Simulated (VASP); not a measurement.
# WSe2 (P1) in VASP: single point with PBE+D3(BJ)

Aim: the single point of WSe2 with PBE+D3(BJ).

Program: VASP 6.6.1. These are calculated values, not measurements. Logs are shortened: lines on timing, memory, paths and dates and some standing lists are left out, and cuts for length are marked.

### Step 1. The cell of the first run

The typed cell holds 6 atoms: a = 3.279 Å, b = 3.279 Å, c = 14.094 Å, α = 83.88°, β = 86.11°, γ = 60.00°.

### Step 2. Single point, PBE+D3(BJ) (the part above a cut slid along it)

INCAR reads:

```
PREC = Accurate
ENCUT = 520
EDIFF = 1E-6
ISMEAR = 0
SIGMA = 0.05
LREAL = False
LASPH = True
NELM = 80
ALGO = Normal
ISIF = 2
LWAVE = False
LCHARG = False
GGA = PE
IVDW = 12
NBANDS = 35
```

KPOINTS reads:

```
regular mesh
0
Gamma
  9 9 2
```

POSCAR reads:

```
WSe2
1.0
   -3.2789854852      0.0000000000      0.0000000000
   -1.6394927426     -2.8396847288      0.0000000000
   -0.9563707665     -1.1832019703     14.0112373504
W Se
2 4
Direct
   -0.0625000000     -0.3125000000      0.7500000000
   -0.0208333333     -0.1041666667      0.2500000000
    0.2608102978     -0.0292818443      0.8702764262
    0.3024769645      0.1790514891      0.3702764262
    0.3225230355      0.2792818442      0.1297235738
    0.2808563688      0.0709485109      0.6297235738
```

Potentials or basis: VASP PAW PBE potentials, release 64 (W_sv, Se).

On the command line:

```sh
> cat potpaw_PBE.64/W_sv/POTCAR potpaw_PBE.64/Se/POTCAR > POTCAR
> mpirun -np 1 vasp_std > vasp.out
```

OUTCAR:

```text
PREC = Accurate
   ENCUT = 520
   EDIFF = 1E-6
   ISMEAR = 0
   LREAL = False
   LASPH = True
   NELM = 80
   ISIF = 2
   GGA = PE
   IVDW = 12
 IVDW          = 12

 ion  position               nearest neighbor table
   1  0.938  0.688  0.750-   3 2.53   6 2.53   6 2.53   3 2.53   3 2.53   6 2.53
   2  0.979  0.896  0.250-   5 2.53   4 2.53   5 2.53   4 2.53   4 2.53   5 2.53
   3  0.261  0.971  0.870-   1 2.53   1 2.53   1 2.53
   4  0.302  0.179  0.370-   2 2.53   2 2.53   2 2.53
   5  0.323  0.279  0.130-   2 2.53   2 2.53   2 2.53
   6  0.281  0.071  0.630-   1 2.53   1 2.53   1 2.53

  LATTYP: Found a triclinic cell.
 ALAT       =     3.2789854852
 B/A-ratio  =     1.0000000000
 C/A-ratio  =     4.3750221082
 COS(alpha) =     0.0095237614
 COS(beta)  =     0.1904752280
 COS(gamma) =     0.5000000000

  Lattice vectors:

 A1 = (   1.6394927426,  -2.8396847288,   0.0000000000)
 A2 = (  -1.6394927426,  -2.8396847288,   0.0000000000)
 A3 = (   2.5958635091,  -1.6564827585, -14.0112373504)

Analysis of symmetry for initial positions (statically):
=====================================================================
 Subroutine PRICEL returns:
 Original cell was already a primitive cell.

 Routine SETGRP: Setting up the symmetry group for a
 triclinic supercell.

 Subroutine GETGRP returns: Found  1 space group operations
 (whereof  1 operations were pure point group operations)
 out of a pool of  2 trial point group operations.

The static configuration has the point symmetry C_1 .

Analysis of symmetry for dynamics (positions and initial velocities):
=====================================================================
 Subroutine PRICEL returns:
 Original cell was already a primitive cell.

 Routine SETGRP: Setting up the symmetry group for a
 triclinic supercell.

 Subroutine GETGRP returns: Found  1 space group operations
 (whereof  1 operations were pure point group operations)
 out of a pool of  2 trial point group operations.

The dynamic configuration has the point symmetry C_1 .

 Subroutine INISYM returns: Found  1 space group operations
 (whereof  1 operations are pure point group operations),
 and found     1 'primitive' translations

----------------------------------------------------------------------------------------

                                     Primitive cell

  volume of cell :     130.4626

  direct lattice vectors                    reciprocal lattice vectors
    -3.278985485  0.000000000  0.000000000    -0.304972378  0.176075884 -0.005947607
    -1.639492743 -2.839684729  0.000000000     0.000000000 -0.352151769 -0.029738035
    -0.956370766 -1.183201970 14.011237350     0.000000000  0.000000000  0.071371284

  length of vectors
     3.278985485  3.278985485 14.093593723     0.352201991  0.353405177  0.071371284

  position of ions in fractional coordinates (direct lattice)
     0.937500000  0.687500000  0.750000000
     0.979166667  0.895833333  0.250000000
     0.260810298  0.970718156  0.870276426
     0.302476965  0.179051489  0.370276426
     0.322523035  0.279281844  0.129723574
     0.280856369  0.070948511  0.629723574

  ion indices of the primitive-cell ions
   primitive index   ion index
                 1           1
                 2           2
                 3           3
                 4           4
                 5           5
                 6           6

----------------------------------------------------------------------------------------

 KPOINTS: regular mesh

Automatic generation of k-mesh.
 Grid dimensions read from file:
 generate k-points for:    9    9    2

 Generating k-lattice:

  Cartesian coordinates                     Fractional coordinates (reciprocal lattice)
    -0.033885820  0.019563987 -0.000660845     0.111111111  0.000000000  0.000000000
     0.000000000 -0.039127974 -0.003304226     0.000000000  0.111111111  0.000000000
     0.000000000  0.000000000  0.035685642     0.000000000  0.000000000  0.500000000

  Length of vectors
     0.039133555  0.039267242  0.035685642

  Shift w.r.t. Gamma in fractional coordinates (k-lattice)
     0.000000000  0.000000000  0.000000000

 Subroutine IBZKPT returns following result:
 ===========================================

 Found     82 irreducible k-points:

 Following reciprocal coordinates:
            Coordinates               Weight
  0.000000  0.000000  0.000000      1.000000
  0.111111  0.000000 -0.000000      2.000000
  0.222222  0.000000 -0.000000      2.000000
  0.333333  0.000000 -0.000000      2.000000
  0.444444  0.000000 -0.000000      2.000000
  0.000000  0.111111 -0.000000      2.000000
[... 16 lines left out ...]
 -0.111111  0.222222 -0.000000      2.000000
  0.000000  0.333333 -0.000000      2.000000
 [... further k-points ...]
   k-points           NKPTS =     82   k-points in BZ     NKDIM =     82   number of bands    NBANDS=     35
   number of dos      NEDOS =    301   number of ions     NIONS =      6
   total plane-waves  NPLWV =  62208
   dimension x,y,z NGX =    24 NGY =   24 NGZ =  108
   dimension x,y,z NGXF=    48 NGYF=   48 NGZF=  216
   ions per type =               2   4
   NGX,Y,Z   is equivalent  to a cutoff of  12.17, 12.17, 12.74 a.u.
   NGXF,Y,Z  is equivalent  to a cutoff of  24.34, 24.34, 25.48 a.u.
 SYSTEM =  unknown system
   PREC   = accura    normal or accurate (medium, high low for compatibility)
   ISTART =      0    job   : 0-new  1-cont  2-samecut
   ICHARG =      2    charge: 1-file 2-atom 10-const
   ISPIN  =      1    spin polarized calculation?
   LNONCOLLINEAR =      F non collinear calculations
   LSORBIT =      F    spin-orbit coupling
   LASPH  =      T    aspherical Exc in radial PAW
   ENCUT  =  520.0 eV  38.22 Ry    6.18 a.u.   6.10  6.10 26.20*2*pi/ulx,y,z
   NELM   =     80;   NELMIN=  2; NELMDL= -5     # of ELM steps
   EDIFF  = 0.1E-05   stopping-criterion for ELM
   LREAL  =      F    real-space projection
   EDIFFG = 0.1E-04   stopping-criterion for IOM
   NSW    =      0    number of steps for IOM
   IBRION =     -1    ionic relax: 0-MD 1-quasi-New 2-CG
   NFREE  =      0    steps in history (QN), initial steepest desc. (CG)
   ISIF   =      2    stress and relaxation
   ISYM   =      2    0-nonsym 1-usesym 2-fastsym
   POTIM  = 0.5000    time-step for ionic-motion
   TEBEG  =    0.0;   TEEND  =   0.0 temperature during run
   PSTRESS=    0.0 pullay stress
   NELECT =      52.0000    total number of electrons
   NUPDOWN=      -1.0000    fix difference up-down
   EMIN   =  10.00;   EMAX   =-10.00  energy-range for DOS
   EFERMI =   0.00;   METHOD = LEGACY
   ISMEAR =     0;   SIGMA  =   0.05  broadening in eV -4-tet -1-fermi 0-gaus
   EFERMI_NEDOS =   21; number of points for ismear=-14 and -15
   IALGO  =     38    algorithm
   IMIX   =      4    mixing-type and parameters
     AMIX     =   0.40;   BMIX     =  1.00
     AMIX_MAG =   1.60;   BMIX_MAG =  1.00
  volume/ion in A,a.u.               =      21.74       146.73
  Fermi-wavevector in a.u.,A,eV,Ry     =   1.204797  2.276736 19.749347  1.451536
  Thomas-Fermi vector in A             =   2.340512
   LORBIT       =      0    0 simple, 1 ext, 2 COOP (PROOUT), +10 PAW based schemes
   GGA     = PE    functional components
   LHFCALC =     F    Hartree Fock is set to
   AEXX    =    0.0000 exact exchange contribution
   IVDW    =    12    specifies the selected vdW correction
   LEPSILON=     F    determine dielectric tensor
   LRPA    =     F    only Hartree local field effects (RPA)
 non-spin polarized calculation
 Gauss-broadening in eV      SIGMA  =   0.05
  energy-cutoff  :      520.00
  volume of cell :      130.46
 maximum number of plane-waves:      3550
   NGX = 13   NGY = 13   NGZ = 53

 number of electron      52.0000008 magnetization

 Free energy of the ion-electron system (eV)
  ---------------------------------------------------
  ext. energy  EPLUGINS =         0.00000000
  ---------------------------------------------------
  free energy    TOTEN  =       -43.15185919 eV

  energy without entropy =      -43.15185919  energy(sigma->0) =      -43.15185919

 E-fermi :   5.5936     XC(G=0): -10.2372

 val. band max:        5.2707602542   @ k =   0.0000   0.0000   0.0000
 cond. band min:       6.6420334321   @ k =  -0.2222   0.1111   0.0000
 fundamental gap:      1.3712731779
 Fermi energy:         5.5936208926

 k-point     1 :       0.0000    0.0000    0.0000
  band No.  band energies     occupation
      1     -68.8013      2.00000
      2     -68.7979      2.00000
      3     -33.0541      2.00000
      4     -33.0506      2.00000
      5     -32.9117      2.00000
      6     -32.9114      2.00000
[... 27 lines left out ...]
     34       8.4288      0.00000
     35       9.9005      0.00000

 k-point     2 :       0.1111    0.0000   -0.0000
  band No.  band energies     occupation
      1     -68.8000      2.00000
      2     -68.7966      2.00000
      3     -33.0487      2.00000
      4     -33.0452      2.00000
      5     -32.9399      2.00000
      6     -32.9366      2.00000
[... 27 lines left out ...]
     34       8.5460      0.00000
     35      10.7896      0.00000

 k-point     3 :       0.2222    0.0000   -0.0000
  band No.  band energies     occupation
      1     -68.7968      2.00000
      2     -68.7934      2.00000
      3     -33.0350      2.00000
      4     -33.0315      2.00000
      5     -33.0111      2.00000
      6     -33.0079      2.00000
[... 27 lines left out ...]
     34       9.0955      0.00000
     35      11.4258      0.00000

 k-point     4 :       0.3333    0.0000   -0.0000
  band No.  band energies     occupation
      1     -68.7932      2.00000
      2     -68.7898      2.00000
      3     -33.0911      2.00000
      4     -33.0878      2.00000
      5     -33.0194      2.00000
      6     -33.0159      2.00000
[... 27 lines left out ...]
     34       9.4792      0.00000
     35      10.9311      0.00000

 k-point     5 :       0.4444    0.0000   -0.0000
  band No.  band energies     occupation
      1     -68.7909      2.00000
      2     -68.7875      2.00000
      3     -33.1426      2.00000
      4     -33.1394      2.00000
      5     -33.0092      2.00000
      6     -33.0057      2.00000
[... 638 lines left out ...]
 k-point    22 :      -0.2222    0.2222    0.0000
  band No.  band energies     occupation
      1     -68.7916      2.00000
      2     -68.7882      2.00000
      3     -33.0957      2.00000
      4     -33.0925      2.00000
      5     -33.0126      2.00000
      6     -33.0091      2.00000
[... 27 lines left out ...]
     34      10.0105      0.00000
     35      11.5207      0.00000

 k-point    23 :      -0.1111    0.2222   -0.0000
  band No.  band energies     occupation
      1     -68.7944      2.00000
      2     -68.7910      2.00000
      3     -33.0570      2.00000
      4     -33.0538      2.00000
      5     -33.0245      2.00000
      6     -33.0210      2.00000
[... 27 lines left out ...]
     34       9.6275      0.00000
     35      11.9303      0.00000

 k-point    24 :       0.0000    0.3333   -0.0000
  band No.  band energies     occupation
      1     -68.7932      2.00000
      2     -68.7898      2.00000
      3     -33.0912      2.00000
      4     -33.0880      2.00000
      5     -33.0194      2.00000
      6     -33.0159      2.00000
[... 27 lines left out ...]
     34       9.5146      0.00000
     35      11.0487      0.00000

 [... further k-points ...]

------------------------ aborting loop because EDIFF is reached ----------------------------------------

 Edisp (eV)   -2.59338

 E8    (eV) :    -1.1568

  FORCE on cell =-STRESS in cart. coord.  units (eV):
  Direction    XX          YY          ZZ          XY          YZ          ZX
  --------------------------------------------------------------------------------------
  -------------------------------------------------------------------------------------
  Total       0.20020     0.23485    -0.26267     0.03558    -0.02387    -0.04088
  in kB       2.45854     2.88411    -3.22577     0.43694    -0.29317    -0.50208
  external pressure =        0.71 kB  Pullay stress =        0.00 kB

 VOLUME and BASIS-vectors are now :
 -----------------------------------------------------------------------------
  energy-cutoff  :      520.00
  volume of cell :      130.46
      direct lattice vectors                 reciprocal lattice vectors
    -3.278985485  0.000000000  0.000000000    -0.304972378  0.176075884 -0.005947607
    -1.639492743 -2.839684729  0.000000000     0.000000000 -0.352151769 -0.029738035
    -0.956370766 -1.183201970 14.011237350     0.000000000  0.000000000  0.071371284

 POSITION                                       TOTAL-FORCE (eV/Angst)
 -----------------------------------------------------------------------------------
     -4.91848     -2.83968     10.50843         0.002644      0.000873      0.024868
     -4.91848     -2.83968      3.50281        -0.001607     -0.001542     -0.022611
     -3.27899     -3.78625     12.19365         0.005899      0.005497      0.152589
     -1.63949     -0.94656      5.18803         0.001074     -0.000327      0.045826
     -1.63949     -0.94656      1.81759        -0.008872     -0.003745     -0.154186
     -1.63949     -0.94656      8.82321         0.000862     -0.000757     -0.046486
 -----------------------------------------------------------------------------------
    total drift:                                0.000544     -0.000177      0.000235

  FREE ENERGIE OF THE ION-ELECTRON SYSTEM (eV)
  ---------------------------------------------------
  free  energy   TOTEN  =       -45.7452372405 eV

  energy  without entropy=      -45.7452372405  energy(sigma->0) =      -45.74523724
```

It took 4.6 min on 1 thread of Intel Xeon Platinum 8488C (Sapphire Rapids), shared host; peak memory 0.45 GiB.

What came out:

* Free energy: -45.7452 eV
* Pressure: 0.1 GPa
* Largest force: 0.154 eV/Å
* Band gap on the k mesh: 1.37 eV (least direct gap 1.66 eV)
* Dispersion energy per atom: -0.432 eV

Forces on the atoms (eV/Å):
```
W    0.003  0.001  0.025
W   -0.002 -0.002 -0.023
Se   0.006  0.005  0.153
Se   0.001  0.000  0.046
Se  -0.009 -0.004 -0.154
Se   0.001 -0.001 -0.046
```

Caveat: the cell differs from its parent crystal (the part above a cut slid along it); spin-orbit coupling is left out, which moves the levels of the heavy elements. A k mesh can miss the band edges.
